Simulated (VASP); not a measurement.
Cr:

```
Cr
1.0
    -1.41496    1.41496    1.41496
     1.41496   -1.41496    1.41496
     1.41496    1.41496   -1.41496
Cr
1
Direct
  0.00000 0.00000 0.00000
```

Base run:

```yaml
Program: VASP 6.6.1
Functional: r2SCAN
Potentials_or_basis: VASP PAW PBE potentials, release 64 (Cr_pv)
Cutoff: 550 eV
k_mesh: 15 × 15 × 15
Occupations: methfessel-paxton, width 1 eV
Spin: no spin polarisation
```

Its results: band gap on the k mesh zero (band 6 reaches 13.60 eV, above the bottom of band 7 at 10.19 eV); pressure -1.7 GPa.

**Question.** The run is repeated on the same cell with these changes: occupations from methfessel-paxton, width 1 eV to fermi-dirac, width 1 eV. What comes out?

**Answer.** Band gap on the k mesh zero (band 6 reaches 14.22 eV, above the bottom of band 7 at 10.73 eV); pressure 35.2 GPa.

Caveats: the PAW data sets were made with another functional, which shifts forces and pressure a little; the run has no spin polarisation.

Cost: of two timed runs behind this (r2SCAN single point), the shorter needed 24 s of wall time and the longer 31 s, on one MPI rank of Intel Xeon 6975P-C (Granite Rapids). Launch command: `mpirun -np 1 vasp_std > vasp.out`. The hosts were shared with other jobs.
